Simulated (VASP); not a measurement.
# MnS (Fm-3m) in VASP: single point with r2SCAN

Aim: the single point of MnS with r2SCAN.

Program: VASP 6.6.1. These are calculated values, not measurements. Logs are shortened: lines on timing, memory, paths and dates and some standing lists are left out, and cuts for length are marked.

**1. The cell of the first run**

Symmetry: Fm-3m, No. 225, cubic system. Conventional cell: a = 5.224 Å, b = 5.224 Å, c = 5.224 Å, α = 90.00°, β = 90.00°, γ = 90.00°. Within 3.4 Å of Mn (site symmetry m-3m) lie 6 S at 2.61 Å. Within 3.4 Å of S (site symmetry m-3m) lie 6 Mn at 2.61 Å.

**2. Single point, r2SCAN, collinear spin, ferromagnetic start**

File POSCAR:

```
MnS
1.0
    0.0000000000      2.6122498900      2.6122498900
    2.6122498900      0.0000000000      2.6122498900
    2.6122498900      2.6122498900      0.0000000000
Mn S
1 1
Direct
    0.0000000000      0.0000000000      0.0000000000
    0.5000000000      0.5000000000      0.5000000000
```

File INCAR.step1:

```
SYSTEM = MnS
ALGO = Normal
EDIFF = 1E-5
ENCUT = 550
GGA = PE
GGA_COMPAT = .False.
ISMEAR = 0
ISPIN = 2
LASPH = .True.
LCHARG = .False.
LMAXMIX = 4
LREAL = .False.
LWAVE = .True.
MAGMOM = 1.04 -0.01
NBANDS = 20
NELM = 200
PREC = Accurate
SIGMA = 0.05
```

File INCAR.step2:

```
SYSTEM = MnS
ALGO = Normal
EDIFF = 1E-6
ENCUT = 550
GGA_COMPAT = .False.
ISIF = 2
ISMEAR = 0
ISPIN = 2
ISTART = 1
LASPH = .True.
LCHARG = .True.
LELF = .True.
LMAXMIX = 4
LMIXTAU = .True.
LORBIT = 11
LREAL = .False.
LVHAR = .True.
LWAVE = .False.
MAGMOM = 1.04 -0.01
METAGGA = R2SCAN
NBANDS = 20
NELM = 200
PREC = Accurate
SIGMA = 0.05
```

File KPOINTS:

```
k-points
0
Gamma
  6 6 6
  0 0 0
```

Potentials or basis: VASP PAW PBE potentials, release 64 (Mn_pv, S).

On the command line:

```sh
> cat potpaw_PBE.64/Mn_pv/POTCAR potpaw_PBE.64/S/POTCAR > POTCAR
> cp INCAR.step1 INCAR
> mpirun -np 1 vasp_std > vasp.out
> cp INCAR.step2 INCAR
> mpirun -np 1 vasp_std > vasp.out
```

OUTCAR:

```text
SYSTEM = MnS
   EDIFF = 1E-6
   ENCUT = 550
   ISIF = 2
   ISMEAR = 0
   ISPIN = 2
   ISTART = 1
   LASPH = .True.
   LORBIT = 11
   LREAL = .False.
   METAGGA = R2SCAN
   NELM = 200
   PREC = Accurate

 ion  position               nearest neighbor table
   1  0.000  0.000  0.000-   2 2.61   2 2.61   2 2.61   2 2.61   2 2.61   2 2.61
   2  0.500  0.500  0.500-   1 2.61   1 2.61   1 2.61   1 2.61   1 2.61   1 2.61

  LATTYP: Found a face centered cubic cell.
 ALAT       =     5.2244997800

  Lattice vectors:

 A1 = (   0.0000000000,   2.6122498900,   2.6122498900)
 A2 = (   2.6122498900,   0.0000000000,   2.6122498900)
 A3 = (   2.6122498900,   2.6122498900,   0.0000000000)

Analysis of symmetry for initial positions (statically):
=====================================================================
 Subroutine PRICEL returns:
 Original cell was already a primitive cell.

 Routine SETGRP: Setting up the symmetry group for a
 face centered cubic supercell.

 Subroutine GETGRP returns: Found 48 space group operations
 (whereof 48 operations were pure point group operations)
 out of a pool of 48 trial point group operations.

The static configuration has the point symmetry O_h .

Analysis of symmetry for dynamics (positions and initial velocities):
=====================================================================
 Subroutine PRICEL returns:
 Original cell was already a primitive cell.

 Routine SETGRP: Setting up the symmetry group for a
 face centered cubic supercell.

 Subroutine GETGRP returns: Found 48 space group operations
 (whereof 48 operations were pure point group operations)
 out of a pool of 48 trial point group operations.

The dynamic configuration has the point symmetry O_h .

Analysis of structural, dynamic, and magnetic symmetry:
=====================================================================
 Subroutine PRICEL returns:
 Original cell was already a primitive cell.

 Routine SETGRP: Setting up the symmetry group for a
 face centered cubic supercell.

 Subroutine GETGRP returns: Found 48 space group operations
 (whereof 48 operations were pure point group operations)
 out of a pool of 48 trial point group operations.

The overall configuration has the point symmetry O_h .

 Subroutine INISYM returns: Found 48 space group operations
 (whereof 48 operations are pure point group operations),
 and found     1 'primitive' translations

----------------------------------------------------------------------------------------

                                     Primitive cell

  volume of cell :      35.6512

  direct lattice vectors                    reciprocal lattice vectors
     0.000000000  2.612249890  2.612249890    -0.191405884  0.191405884  0.191405884
     2.612249890  0.000000000  2.612249890     0.191405884 -0.191405884  0.191405884
     2.612249890  2.612249890  0.000000000     0.191405884  0.191405884 -0.191405884

  length of vectors
     3.694279223  3.694279223  3.694279223     0.331524716  0.331524716  0.331524716

  position of ions in fractional coordinates (direct lattice)
     0.000000000  0.000000000  0.000000000
     0.500000000  0.500000000  0.500000000

  ion indices of the primitive-cell ions
   primitive index   ion index
                 1           1
                 2           2

----------------------------------------------------------------------------------------

 KPOINTS: k-points

Automatic generation of k-mesh.
 Grid dimensions read from file:
 generate k-points for:    6    6    6

 Generating k-lattice:

  Cartesian coordinates                     Fractional coordinates (reciprocal lattice)
    -0.031900981  0.031900981  0.031900981     0.166666667  0.000000000  0.000000000
     0.031900981 -0.031900981  0.031900981     0.000000000  0.166666667  0.000000000
     0.031900981  0.031900981 -0.031900981     0.000000000  0.000000000  0.166666667

  Length of vectors
     0.055254119  0.055254119  0.055254119

  Shift w.r.t. Gamma in fractional coordinates (k-lattice)
     0.000000000  0.000000000  0.000000000

 Subroutine IBZKPT returns following result:
 ===========================================

 Found     16 irreducible k-points:

 Following reciprocal coordinates:
            Coordinates               Weight
  0.000000  0.000000  0.000000      1.000000
  0.166667  0.000000  0.000000      8.000000
  0.333333  0.000000  0.000000      8.000000
  0.500000  0.000000  0.000000      4.000000
  0.166667  0.166667  0.000000      6.000000
  0.333333  0.166667  0.000000     24.000000
[... 8 lines left out ...]
 -0.333333  0.333333  0.166667     24.000000
 -0.333333  0.500000  0.166667     12.000000
   k-points           NKPTS =     16   k-points in BZ     NKDIM =     16   number of bands    NBANDS=     20
   number of dos      NEDOS =    301   number of ions     NIONS =      2
   total plane-waves  NPLWV =  21952
   dimension x,y,z NGX =    28 NGY =   28 NGZ =   28
   dimension x,y,z NGXF=    56 NGYF=   56 NGZF=   56
   ions per type =               1   1
   NGX,Y,Z   is equivalent  to a cutoff of  12.60, 12.60, 12.60 a.u.
   NGXF,Y,Z  is equivalent  to a cutoff of  25.20, 25.20, 25.20 a.u.
 SYSTEM =  MnS
   PREC   = accura    normal or accurate (medium, high low for compatibility)
   ISTART =      1    job   : 0-new  1-cont  2-samecut
   ICHARG =      0    charge: 1-file 2-atom 10-const
   ISPIN  =      2    spin polarized calculation?
   LNONCOLLINEAR =      F non collinear calculations
   LSORBIT =      F    spin-orbit coupling
   LASPH  =      T    aspherical Exc in radial PAW
   ENCUT  =  550.0 eV  40.42 Ry    6.36 a.u.   7.06  7.06  7.06*2*pi/ulx,y,z
   NELM   =    200;   NELMIN=  2; NELMDL=  0     # of ELM steps
   EDIFF  = 0.1E-05   stopping-criterion for ELM
   LREAL  =      F    real-space projection
   EDIFFG = 0.1E-04   stopping-criterion for IOM
   NSW    =      0    number of steps for IOM
   IBRION =     -1    ionic relax: 0-MD 1-quasi-New 2-CG
   NFREE  =      0    steps in history (QN), initial steepest desc. (CG)
   ISIF   =      2    stress and relaxation
   ISYM   =      2    0-nonsym 1-usesym 2-fastsym
   POTIM  = 0.5000    time-step for ionic-motion
   TEBEG  =    0.0;   TEEND  =   0.0 temperature during run
   PSTRESS=    0.0 pullay stress
   NELECT =      19.0000    total number of electrons
   NUPDOWN=      -1.0000    fix difference up-down
   EMIN   =  10.00;   EMAX   =-10.00  energy-range for DOS
   EFERMI =   0.00;   METHOD = LEGACY
   ISMEAR =     0;   SIGMA  =   0.05  broadening in eV -4-tet -1-fermi 0-gaus
   EFERMI_NEDOS =   21; number of points for ismear=-14 and -15
   IALGO  =     38    algorithm
   IMIX   =      4    mixing-type and parameters
     AMIX     =   0.40;   BMIX     =  1.00
     AMIX_MAG =   1.60;   BMIX_MAG =  1.00
  volume/ion in A,a.u.               =      17.83       120.29
  Fermi-wavevector in a.u.,A,eV,Ry     =   1.327297  2.508227 23.969605  1.761716
  Thomas-Fermi vector in A             =   2.456619
   LORBIT       =     11    0 simple, 1 ext, 2 COOP (PROOUT), +10 PAW based schemes
   METAGGA = R2SCAN    functional components
   LHFCALC =     F    Hartree Fock is set to
   AEXX    =    0.0000 exact exchange contribution
   IVDW    =     0    specifies the selected vdW correction
   LEPSILON=     F    determine dielectric tensor
   LRPA    =     F    only Hartree local field effects (RPA)
 spin polarized calculation
 Gauss-broadening in eV      SIGMA  =   0.05
  energy-cutoff  :      550.00
  volume of cell :       35.65
 maximum number of plane-waves:      1056
   NGX = 15   NGY = 15   NGZ = 15

 number of electron      18.9999987 magnetization       4.9721676

 Free energy of the ion-electron system (eV)
  ---------------------------------------------------
  ext. energy  EPLUGINS =         0.00000000
  ---------------------------------------------------
  free energy    TOTEN  =       -24.87386189 eV

  energy without entropy =      -24.87336511  energy(sigma->0) =      -24.87361350

 E-fermi :   6.5528     XC(G=0): -11.1680

 val. band max:        6.5415213702   @ k =   0.5000   0.0000   0.0000
 cond. band min:       6.6990356420   @ k =   0.3333   0.3333   0.0000
 fundamental gap:      0.1575142718
 Fermi energy:         6.5527880707

 spin component 1

 k-point     1 :       0.0000    0.0000    0.0000
  band No.  band energies     occupation
      1     -46.7280      1.00000
      2     -46.7280      1.00000
      3     -46.7280      1.00000
      4      -8.6381      1.00000
      5       2.4947      1.00000
      6       2.4947      1.00000
[... 12 lines left out ...]
     19      18.6281      0.00000
     20      19.1451      0.00000

 k-point     2 :       0.1667    0.0000    0.0000
  band No.  band energies     occupation
      1     -46.7298      1.00000
      2     -46.7282      1.00000
      3     -46.7282      1.00000
      4      -8.3622      1.00000
      5       1.9360      1.00000
      6       2.0433      1.00000
[... 12 lines left out ...]
     19      18.3218      0.00000
     20      20.7786      0.00000
[... 280 lines left out ...]
      2     -46.7317      1.00000
      3     -46.7301      1.00000
      4      -7.1264      1.00000
      5       0.2050      1.00000
      6       1.0294      1.00000
[... 12 lines left out ...]
     19      21.7686      0.00000
     20      23.8356      0.00000

 k-point    16 :      -0.3333    0.5000    0.1667
  band No.  band energies     occupation
      1     -46.7336      1.00000
      2     -46.7317      1.00000
      3     -46.7308      1.00000
      4      -7.1014      1.00000
      5       0.6754      1.00000
      6       1.2983      1.00000
[... 12 lines left out ...]
     19      21.1958      0.00000
     20      22.9611      0.00000
 Fermi energy:         6.5527880707

 spin component 2

 k-point     1 :       0.0000    0.0000    0.0000
  band No.  band energies     occupation
      1     -40.4726      1.00000
      2     -40.4726      1.00000
      3     -40.4726      1.00000
      4      -8.2885      1.00000
      5       4.8340      1.00000
      6       4.8340      1.00000
[... 12 lines left out ...]
     19      20.0491      0.00000
     20      21.4696      0.00000

 k-point     2 :       0.1667    0.0000    0.0000
  band No.  band energies     occupation
      1     -40.4755      1.00000
      2     -40.4730      1.00000
      3     -40.4730      1.00000
      4      -8.0176      1.00000
      5       3.2352      1.00000
      6       4.2517      1.00000
[... 12 lines left out ...]
     19      19.7657      0.00000
     20      22.1801      0.00000
[... 281 lines left out ...]
      3     -40.4758      1.00000
      4      -6.7711      1.00000
      5       0.9893      1.00000
      6       2.0162      1.00000
[... 12 lines left out ...]
     19      22.6778      0.00000
     20      25.1834      0.00000

 k-point    16 :      -0.3333    0.5000    0.1667
  band No.  band energies     occupation
      1     -40.4813      1.00000
      2     -40.4784      1.00000
      3     -40.4770      1.00000
      4      -6.7219      1.00000
      5       1.2008      1.00000
      6       2.2854      1.00000
[... 12 lines left out ...]
     19      22.0220      0.00000
     20      23.9906      0.00000

------------------------ aborting loop because EDIFF is reached ----------------------------------------

  FORCE on cell =-STRESS in cart. coord.  units (eV):
  Direction    XX          YY          ZZ          XY          YZ          ZX
  --------------------------------------------------------------------------------------
  -------------------------------------------------------------------------------------
  Total       -0.0908642     -0.0908642     -0.0908642     -0.0000000     -0.0000000     -0.0000000
  in kB       -4.0834687     -4.0834687     -4.0834687     -0.0000000     -0.0000000     -0.0000000
  external PRESSURE =      -4.0834687 kB  Pullay stress =       0.0000000 kB

 VOLUME and BASIS-vectors are now :
 -----------------------------------------------------------------------------
  energy-cutoff  :      550.00
  volume of cell :       35.65
      direct lattice vectors                 reciprocal lattice vectors
     0.000000000  2.612249890  2.612249890    -0.191405884  0.191405884  0.191405884
     2.612249890  0.000000000  2.612249890     0.191405884 -0.191405884  0.191405884
     2.612249890  2.612249890  0.000000000     0.191405884  0.191405884 -0.191405884

 POSITION                                       TOTAL-FORCE (eV/Angst)
 -----------------------------------------------------------------------------------
      0.00000      0.00000      0.00000         0.000000      0.000000     -0.000000
      2.61225      2.61225      2.61225         0.000000      0.000000      0.000000
 -----------------------------------------------------------------------------------
    total drift:                               -0.000000      0.000000      0.000000

  FREE ENERGIE OF THE ION-ELECTRON SYSTEM (eV)
  ---------------------------------------------------
  free  energy   TOTEN  =       -24.8738618903 eV

  energy  without entropy=      -24.8733651098  energy(sigma->0) =      -24.87361350

 total charge

# of ion       s       p       d       tot
------------------------------------------
    1        0.217   6.158   4.896  11.271
    2        1.310   2.475   0.000   3.785
--------------------------------------------------
tot          1.527   8.633   4.896  15.056

 magnetization (x)

# of ion       s       p       d       tot
------------------------------------------
    1        0.050   0.037   4.409   4.496
    2        0.029   0.106   0.000   0.135
--------------------------------------------------
tot          0.079   0.142   4.409   4.630
```

Wall time 65 s (1 thread of Intel Xeon 8481C, shared host); peak memory 0.19 GiB.

What came out:

```
Free energy                                           : -24.8739 eV
Pressure                                              : -0.4 GPa
Band gap on the k mesh                                : zero (filled and empty bands overlap)
Net moment                                            : 4.97 μB per cell
Site moments                                          : Mn +4.50; S +0.14 μB
Valence electrons inside the program's atomic spheres : Mn 11.27; S 3.79
```

Levels at points of the mesh, in eV from the Fermi level:
Spin up:
```csv
k point,band 10,band 11,band 12,band 13,band 14,band 15
"(0.00, 0.00, 0.00)",-2.05,-2.05,-2.05,2.02,8.80,8.80
"(0.50, 0.00, 0.00)",-3.16,-0.01,-0.01,3.12,5.64,5.64
"(0.50, 0.50, 0.00)",-3.48,-3.48,-2.98,0.95,5.53,10.73
```
Spin down:
```csv
k point,band 5,band 6,band 7,band 8,band 9,band 10
"(0.00, 0.00, 0.00)",-1.72,-1.72,-1.72,1.12,1.12,1.12
"(0.50, 0.00, 0.00)",-6.51,-3.34,-3.34,2.24,2.24,2.41
"(0.50, 0.50, 0.00)",-5.74,-3.30,-3.30,-0.14,1.61,2.42
```

Caveat: the PAW data sets were made with another functional, which shifts forces and pressure a little; a cell with one magnetic atom can't hold antiferromagnetic order, which such compounds often take; semilocal functionals often make such compounds metallic where correlation or magnetic order opens a gap, which also shifts bond lengths. With open d or f shells a metallic result of r2SCAN can be an artefact of self-interaction; +U or a hybrid may open a gap.

The gap in the log of VASP goes by the Fermi energy; the results here count the filled bands.